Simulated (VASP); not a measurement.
Set up this calculation in VASP 6.6.1, as the native input.

* Task: relaxation of cell and atoms
* Functional: PBEsol
* Potentials or basis: VASP PAW PBE potentials, release 64 (Ru_pv)
* Cutoff: 500 eV
* k mesh: 13 × 13 × 7
* Occupations: fermi-dirac, width 0.15 eV
* Spin: no spin polarisation
* Dipole correction: no
* Further INCAR settings: ALGO = Normal; EDIFF = 1e-07; IBRION = 2; EDIFFG = -0.02; NSW = 80; ISIF = 3

The structure of Ru lies in POSCAR:

```
Ru
1.0
    2.7058000000      0.0000000000      0.0000000000
   -1.3529000000      2.3432920000      0.0000000000
    0.0000000000      0.0000000000      4.2819000000
Ru
2
Direct
    0.3333333333      0.6666666667      0.2500000000
    0.6666666667      0.3333333333      0.7500000000
```

One way to write it, as run:

INCAR

```
ALGO = Normal
EDIFF = 1E-7
EDIFFG = -0.02
ENCUT = 500
GGA = PS
GGA_COMPAT = F
IBRION = 2
ISIF = 3
ISMEAR = -1
LASPH = T
LCHARG = F
LREAL = F
LWAVE = F
NELM = 120
NELMIN = 4
NSW = 80
PREC = Accurate
SIGMA = 0.15
```

KPOINTS

```
k-points
0
Gamma
  13 13 7
```

Potentials or basis: VASP PAW PBE potentials, release 64 (Ru_pv).

Run with:

```console
$ cat potpaw_PBE.64/Ru_pv/POTCAR > POTCAR
$ mpirun -np 1 vasp_std > vasp.out
```

Results of the run:

| Item | Value |
| --- | --- |
| Relaxed volume | 13.34 Å³/atom |
| Relaxed cell | a = 2.692 Å, b = 2.692 Å, c = 4.249 Å, α = 90.00°, β = 90.00°, γ = 120.00° |
| Space group after relaxing (to 0.1 Å) | P6_3/mmc (No. 194) |
| Energy gained by relaxing | 4.4 meV/atom |
| Ionic steps | 7 |
| Pressure after relaxing | 0.1 GPa |
| Band gap on the k mesh | zero (bands 14 and 15 overlap by 3.11 eV) |

Caveat: the PAW data sets were made with another functional, which shifts forces and pressure a little.

It took 3.8 min on 1 thread of Intel Xeon 8481C, on a shared host, peak memory 0.16 GiB.
